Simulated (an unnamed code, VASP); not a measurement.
**Two plane-wave programs on TiH6**

Contents of INCAR:

```
PREC = Accurate ; ENCUT = 500
EDIFF = 1E-7 ; ISMEAR = 0
SIGMA = 0.1 ; LREAL = F
LASPH = T ; NELM = 120
ALGO = Normal ; ISIF = 3
LWAVE = F ; LCHARG = F
GGA = PE ; IBRION = 2
NSW = 90 ; EDIFFG = -0.04
GGA_COMPAT = F ; NELMIN = 4
```

The input KPOINTS:

```
Automatic mesh
0
Gamma
  6 6 6
```

The input POSCAR:

```
TiH6
1.0
    0.0000000000      2.9275405400      2.9275405400
    2.9275405400      0.0000000000      2.9275405400
    2.9275405400      2.9275405400      0.0000000000
Ti H
1 6
Direct
    0.5000000000      0.5000000000      0.5000000000
    0.5000000000      0.0000000000      0.0000000000
    0.0000000000      0.5000000000      0.5000000000
    0.0000000000      0.5000000000      0.0000000000
    0.5000000000      0.0000000000      0.5000000000
    0.0000000000      0.0000000000      0.5000000000
    0.5000000000      0.5000000000      0.0000000000
```

Input for the unnamed code:

```yaml
crystal:
  lattice:
    - [0.0, 2.92754054, 2.92754054]
    - [2.92754054, 0.0, 2.92754054]
    - [2.92754054, 2.92754054, 0.0]
  atoms:
    - { symbol: Ti, position: [0.5, 0.5, 0.5] }
    - { symbol: H, position: [0.5, 0.0, 0.0] }
    - { symbol: H, position: [0.0, 0.5, 0.5] }
    - { symbol: H, position: [0.0, 0.5, 0.0] }
    - { symbol: H, position: [0.5, 0.0, 0.5] }
    - { symbol: H, position: [0.0, 0.0, 0.5] }
    - { symbol: H, position: [0.5, 0.5, 0.0] }
basis:
  ecutwfc: 420
kpoints:
  mp_grid: { grid: [6, 6, 6] }
hamiltonian:
  xc: pbe
scf:
  occupations: { method: gaussian, width: 0.1 }
  lower_state_search: "off"
output:
  forces: true
  stress: true
  eigenvalues: true
relax:
  adjacent_minimum: "off"
  f_tol: 0.04
  max_steps: 70
  cell: { stress_tol: 0.4 }
```

Alike in both runs: task relaxation of cell and atoms; functional PBE; k mesh 6 × 6 × 6; occupations gaussian, width 0.1 eV; no spin polarisation.

|  | VASP | unnamed code |
| --- | --- | --- |
| version | VASP 6.6.1 | unnamed code |
| potentials or method | VASP PAW PBE potentials, release 64 (Ti_sv, H), cutoff 500 eV | scalar-relativistic, plane waves, PAW |
| valence electrons in the cell | 18 | 18 |

VASP gave:

- gap on the k mesh at the Fermi level, each at its own relaxed structure (eV): none
- relaxed volume (Å³/atom): 5.48
- relaxed cell length with the largest relative difference (Å): 3.786

Task: Estimate the unnamed code's values.

Result: gap on the k mesh at the Fermi level, each at its own relaxed structure (eV): none; relaxed volume (Å³/atom): 5.52; relaxed cell length with the largest relative difference (Å): 3.795.

A gap of «none» marks a metal or a gap that the smearing closes.

Noted on VASP's run: the volume moved by over 15 %.

Time and hardware:

|  | unnamed code | VASP |
| --- | --- | --- |
| wall time | 5 s | not given |
| run on | 1 thread | 1 core |
| processor | Intel Xeon at 2.7 GHz | Intel Xeon 6975P-C |
| launch command | `dft run input.yaml --threads 1 --pin off --max-ram 2560MiB --backend cpu --events-out ev --progress --plain --runs-dir out` | `mpirun -np 1 vasp_std > vasp.out` |

Each run was timed once on a shared host, so it is rough. The unnamed code's time covers its whole relaxation, of 6 steps. The unnamed code was a development build.
